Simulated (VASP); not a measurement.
# SnS2 (P-3m1) in VASP: vibrations by perturbation theory with LDA

Aim: the vibrations by perturbation theory of SnS2 with LDA.

All numbers are computed with VASP 6.6.1; they aren't measurements. Logs are shortened: lines on timing, memory, paths and dates and some standing lists are left out, and cuts for length are marked.

## 1. The cell of the first run

The structure is trigonal, space group P-3m1 (No. 164). The conventional cell has a = 3.440 Å, b = 3.440 Å, c = 4.691 Å, α = 90.00°, β = 90.00°, γ = 120.00°. Within 3.2 Å of Sn (site symmetry -3m) lie 6 S at 2.46 Å. Within 3.2 Å of S (site symmetry 3m) lie 3 Sn at 2.46 Å and 3 S at 2.67 Å.

## 2. Vibrations by perturbation theory, LDA

INCAR

```
PREC = Accurate ; ENCUT = 500
EDIFF = 1E-8 ; ISMEAR = -1
SIGMA = 0.15 ; LREAL = F
LASPH = T ; NELM = 120
ALGO = Normal ; ISIF = 2
LWAVE = F ; LCHARG = F
NBANDS = 20 ; IBRION = 8
NSW = 1 ; GGA_COMPAT = F
```

KPOINTS

```
Automatic mesh
0
Gamma
  12 12 10
```

POSCAR

```
SnS2
1.0
    3.4401910774      0.0000000000      0.0000000000
   -1.7200955387      2.9792928669      0.0000000000
    0.0000000000      0.0000000000      4.6905607437
Sn S
1 2
Direct
    0.0000000000      0.0000000000      0.0000000000
    0.6666666667      0.3333333333      0.3090337217
    0.3333333333      0.6666666667      0.6909662783
```

Potentials or basis: VASP PAW LDA potentials, release 64 (Sn_d, S).

Started as:

```sh
$ cat potpaw_LDA.64/Sn_d/POTCAR potpaw_LDA.64/S/POTCAR > POTCAR
$ mpirun -np 1 vasp_std > vasp.out
```

OUTCAR:

```text
PREC = Accurate
   ENCUT = 500
   EDIFF = 1E-8
   ISMEAR = -1
   LREAL = F
   LASPH = T
   NELM = 120
   ISIF = 2
   IBRION = 8
   NSW = 1

 ion  position               nearest neighbor table
   1  0.000  0.000  0.000-   2 2.46   3 2.46   3 2.46   2 2.46   2 2.46   3 2.46
   2  0.667  0.333  0.309-   1 2.46   1 2.46   1 2.46   3 2.67   3 2.67   3 2.67
   3  0.333  0.667  0.691-   1 2.46   1 2.46   1 2.46   2 2.67   2 2.67   2 2.67

  LATTYP: Found a hexagonal cell.
 ALAT       =     3.4401910774
 C/A-ratio  =     1.3634593655

  Lattice vectors:

 A1 = (   3.4401910774,   0.0000000000,   0.0000000000)
 A2 = (  -1.7200955387,   2.9792928669,   0.0000000000)
 A3 = (   0.0000000000,   0.0000000000,   4.6905607437)

Analysis of symmetry for initial positions (statically):
=====================================================================
 Subroutine PRICEL returns:
 Original cell was already a primitive cell.

 Routine SETGRP: Setting up the symmetry group for a
 hexagonal supercell.

 Subroutine GETGRP returns: Found 12 space group operations
 (whereof 12 operations were pure point group operations)
 out of a pool of 24 trial point group operations.

The static configuration has the point symmetry D_3d.

Analysis of symmetry for dynamics (positions and initial velocities):
=====================================================================
 Subroutine PRICEL returns:
 Original cell was already a primitive cell.

 Routine SETGRP: Setting up the symmetry group for a
 hexagonal supercell.

 Subroutine GETGRP returns: Found 12 space group operations
 (whereof 12 operations were pure point group operations)
 out of a pool of 24 trial point group operations.

The dynamic configuration has the point symmetry D_3d.

 Subroutine INISYM returns: Found 12 space group operations
 (whereof 12 operations are pure point group operations),
 and found     1 'primitive' translations

----------------------------------------------------------------------------------------

                                     Primitive cell

  volume of cell :      48.0751

  direct lattice vectors                    reciprocal lattice vectors
     3.440191077  0.000000000  0.000000000     0.290681528  0.167825059  0.000000000
    -1.720095539  2.979292867  0.000000000     0.000000000  0.335650117  0.000000000
     0.000000000  0.000000000  4.690560744     0.000000000  0.000000000  0.213194126

  length of vectors
     3.440191077  3.440191077  4.690560744     0.335650117  0.335650117  0.213194126

  position of ions in fractional coordinates (direct lattice)
     0.000000000  0.000000000  0.000000000
     0.666666667  0.333333333  0.309033722
     0.333333333  0.666666667  0.690966278

  ion indices of the primitive-cell ions
   primitive index   ion index
                 1           1
                 2           2
                 3           3

----------------------------------------------------------------------------------------

 KPOINTS: Automatic mesh

Automatic generation of k-mesh.
 Grid dimensions read from file:
 generate k-points for:   12   12   10

 Generating k-lattice:

  Cartesian coordinates                     Fractional coordinates (reciprocal lattice)
     0.024223461  0.013985422  0.000000000     0.083333333  0.000000000  0.000000000
     0.000000000  0.027970843  0.000000000     0.000000000  0.083333333  0.000000000
     0.000000000  0.000000000  0.021319413     0.000000000  0.000000000  0.100000000

  Length of vectors
     0.027970843  0.027970843  0.021319413

  Shift w.r.t. Gamma in fractional coordinates (k-lattice)
     0.000000000  0.000000000  0.000000000

 Subroutine IBZKPT returns following result:
 ===========================================
[... 41 lines left out ...]
   ICHARG =      2    charge: 1-file 2-atom 10-const
   ISPIN  =      1    spin polarized calculation?
   LNONCOLLINEAR =      F non collinear calculations
   LSORBIT =      F    spin-orbit coupling
   LASPH  =      T    aspherical Exc in radial PAW
   ENCUT  =  500.0 eV  36.75 Ry    6.06 a.u.   6.27  6.27  8.55*2*pi/ulx,y,z
   NELM   =    120;   NELMIN=  2; NELMDL= -5     # of ELM steps
   EDIFF  = 0.1E-07   stopping-criterion for ELM
   LREAL  =      F    real-space projection
   EDIFFG = 0.1E-06   stopping-criterion for IOM
   NSW    =      1    number of steps for IOM
   IBRION =      8    ionic relax: 0-MD 1-quasi-New 2-CG
   NFREE  =      0    steps in history (QN), initial steepest desc. (CG)
   ISIF   =      2    stress and relaxation
   ISYM   =      2    0-nonsym 1-usesym 2-fastsym
   POTIM  = 0.5000    time-step for ionic-motion
   TEBEG  =    0.0;   TEEND  =   0.0 temperature during run
   PSTRESS=    0.0 pullay stress
   NELECT =      26.0000    total number of electrons
   NUPDOWN=      -1.0000    fix difference up-down
   EMIN   =  10.00;   EMAX   =-10.00  energy-range for DOS
   EFERMI =   0.00;   METHOD = LEGACY
   ISMEAR =    -1;   SIGMA  =   0.15  broadening in eV -4-tet -1-fermi 0-gaus
   EFERMI_NEDOS =   21; number of points for ismear=-14 and -15
   IALGO  =     38    algorithm
   IMIX   =      4    mixing-type and parameters
     AMIX     =   0.40;   BMIX     =  1.00
     AMIX_MAG =   1.60;   BMIX_MAG =  1.00
  volume/ion in A,a.u.               =      16.03       108.14
  Fermi-wavevector in a.u.,A,eV,Ry     =   1.333805  2.520527 24.205262  1.779037
  Thomas-Fermi vector in A             =   2.462635
   LORBIT       =      0    0 simple, 1 ext, 2 COOP (PROOUT), +10 PAW based schemes
   GGA     = CA    functional components
   LHFCALC =     F    Hartree Fock is set to
   AEXX    =    0.0000 exact exchange contribution
   IVDW    =     0    specifies the selected vdW correction
   LEPSILON=     F    determine dielectric tensor
   LRPA    =     F    only Hartree local field effects (RPA)
 non-spin polarized calculation
  energy-cutoff  :      500.00
  volume of cell :       48.08
 maximum number of plane-waves:      1247
 NGX is ok and might be reduce to    28

--------------------------------------- Ionic step        1  -------------------------------------------

 number of electron      25.9999999 magnetization

 Free energy of the ion-electron system (eV)
  ---------------------------------------------------
  ext. energy  EPLUGINS =         0.00000000
  ---------------------------------------------------
  free energy    TOTEN  =       -13.97182854 eV

  energy without entropy =      -13.94048107  energy(sigma->0) =      -13.95615480

 E-fermi :  10.5894     XC(G=0): -11.7908

 val. band max:       10.5315658019   @ k =   0.3333   0.2500   0.1000
 cond. band min:      10.6194150360   @ k =   0.0833   0.0000   0.0000
 fundamental gap:      0.0878492341
 Fermi energy:        10.5893765278

 k-point     1 :       0.0000    0.0000    0.0000
  band No.  band energies     occupation
      1     -11.6007      2.00000
      2     -11.6007      2.00000
      3     -11.5275      2.00000
      4     -11.4650      2.00000
      5     -11.4650      2.00000
      6      -6.6678      2.00000
[... 541 lines left out ...]
     19      18.2098      0.00000
     20      19.1230      0.00000

 [... further k-points ...]

------------------------ aborting loop because EDIFF is reached ----------------------------------------

  FORCE on cell =-STRESS in cart. coord.  units (eV):
  Direction    XX          YY          ZZ          XY          YZ          ZX
  --------------------------------------------------------------------------------------
  -------------------------------------------------------------------------------------
  Total        8.9975314      8.9975314      9.0198005      0.0000000     -0.0000000      0.0000000
  in kB      299.8564735    299.8564735    300.5986226      0.0000000     -0.0000000      0.0000000
  external PRESSURE =     300.1038566 kB  Pullay stress =       0.0000000 kB

 VOLUME and BASIS-vectors are now :
 -----------------------------------------------------------------------------
  energy-cutoff  :      500.00
  volume of cell :       48.08
      direct lattice vectors                 reciprocal lattice vectors
     3.440191077  0.000000000  0.000000000     0.290681528  0.167825059  0.000000000
    -1.720095539  2.979292867  0.000000000     0.000000000  0.335650117  0.000000000
     0.000000000  0.000000000  4.690560744     0.000000000  0.000000000  0.213194126

 POSITION                                       TOTAL-FORCE (eV/Angst)
 -----------------------------------------------------------------------------------
      0.00000      0.00000      0.00000         0.000000      0.000000      0.000000
      1.72010      0.99310      1.44954         0.000000     -0.000000     -0.031783
     -0.00000      1.98620      3.24102        -0.000000      0.000000      0.031783
 -----------------------------------------------------------------------------------
    total drift:                                0.000000      0.000000     -0.000000

  FREE ENERGIE OF THE ION-ELECTRON SYSTEM (eV)
  ---------------------------------------------------
  free  energy   TOTEN  =       -13.9718285378 eV

  energy  without entropy=      -13.9404810666  energy(sigma->0) =      -13.95615480

[... ionic steps 2 to 3 ...]

--------------------------------------- Ionic step        4  -------------------------------------------

------------------------ aborting loop because EDIFF is reached ----------------------------------------
[... 11 lines left out ...]
[... ionic steps 8 to 8 ...]

--------------------------------------- Ionic step        9  -------------------------------------------

 Free energy of the ion-electron system (eV)
  ---------------------------------------------------
  ---------------------------------------------------
  free energy    TOTEN  =        -0.11900421 eV

  energy without entropy =       -0.11895999

------------------------ aborting loop because EDIFF is reached ----------------------------------------

 INTERNAL STRAIN TENSOR  FOR ION    2  DIRECTION 3   (eV/Angst):
 -----------------------------------------------------------------------------
    -5.75111  0.00000  0.00000
     0.00000 -5.75111 -0.00000
     0.00000  0.00000-12.38924

 INTERNAL STRAIN TENSOR FOR ION    3 for displacements in x,y,z  (eV/Angst):
          X           Y           Z          XY          YZ          ZX
  --------------------------------------------------------------------------------
  x     0.00000     0.00000     0.00000     3.10614     0.00000     7.79012
  y     3.10614    -3.10614    -0.00000     0.00000     6.85965     0.00000
  z     5.75111     5.75111    12.38924     0.00000     0.00000     0.00000

 SECOND DERIVATIVES (NOT SYMMETRIZED)
 ------------------------------------
               1X          1Y          1Z          2X          2Y          2Z          3X          3Y          3Z
  1X   -10.666545    0.000000    0.000000    5.333273    0.000000    0.000000    5.333273    0.000000    0.000000
  1Y     0.000000  -10.666545    0.000000    0.000000    5.333273    0.000000    0.000000    5.333273    0.000000
  1Z    -0.000000    0.000000  -20.470838    0.000000   -0.000000   10.235419    0.000000    0.000000   10.235419
  2X     5.332158    0.000000    0.000000   -9.126853    0.000000    0.000000    3.794695    0.000000    0.000000
  2Y     0.000000    5.332158    0.000000    0.000000   -9.126853    0.000000   -0.000000    3.794695    0.000000
  2Z     0.000000    0.000000   10.252299    0.000000   -0.000000  -12.736656    0.000000    0.000000    2.484357
  3X     5.332158    0.000000    0.000000    3.794695    0.000000    0.000000   -9.126853    0.000000    0.000000
  3Y     0.000000    5.332158    0.000000   -0.000000    3.794695    0.000000    0.000000   -9.126853    0.000000
  3Z     0.000000    0.000000   10.252299    0.000000    0.000000    2.484357    0.000000   -0.000000  -12.736656

 Eigenvectors and eigenvalues of the dynamical matrix
 ----------------------------------------------------

   1 f  =   10.967506 THz    68.910874 2PiTHz  365.836630 cm-1    45.357941 meV
             X         Y         Z           dx          dy          dz
      0.000000  0.000000  0.000000    -0.000000   -0.000000   -0.591926
      1.720096  0.993098  1.449541    -0.000000   -0.000000    0.569923
     -0.000000  1.986195  3.241019     0.000000    0.000000    0.569923
[... 43 lines left out ...]
   9 f/i=    0.004311 THz     0.027088 2PiTHz    0.143804 cm-1     0.017829 meV
             X         Y         Z           dx          dy          dz
      0.000000  0.000000  0.000000    -0.000000    0.000000    0.805993
      1.720096  0.993098  1.449541    -0.000000    0.000000    0.418555
     -0.000000  1.986195  3.241019    -0.000000    0.000000    0.418555

--------------------------------------------------------------------------------------------------------

 ELASTIC MODULI CONTR FROM IONIC RELAXATION (kBar)
 Direction    XX          YY          ZZ          XY          YZ          ZX
 --------------------------------------------------------------------------------
 XX        -194.6046    -95.0693   -312.0128     -0.0000   -109.9077     -0.0000
 YY         -95.0693   -194.6046   -312.0128     -0.0000    109.9077     -0.0000
 ZZ        -312.0128   -312.0128   -672.1491     -0.0000      0.0000     -0.0000
 XY          -0.0000     -0.0000     -0.0000    -49.7676      0.0000   -124.8161
 YZ        -109.9077    109.9077      0.0000      0.0000   -242.7220      0.0000
 ZX          -0.0000     -0.0000     -0.0000   -124.8161      0.0000   -313.0359
 --------------------------------------------------------------------------------
```

Run time: 56 min. Hardware: 1 thread of Oxide Virtual Turin-like, shared host; peak memory 1.2 GiB.

What came out:

| Property | Result |
| --- | --- |
| Highest phonon frequency at Γ, LO-TO splitting left out | 366 cm⁻¹ |

Phonon frequencies in cm⁻¹ (negative: imaginary):
```
              q point                    frequencies
(0.000, 0.000, 0.000)  0 0 0 264 264 331 331 359 366
```

Caveat: the cell stands under pressure or tension, which shifts response properties; spin-orbit coupling is left out, which moves the levels of the heavy elements.
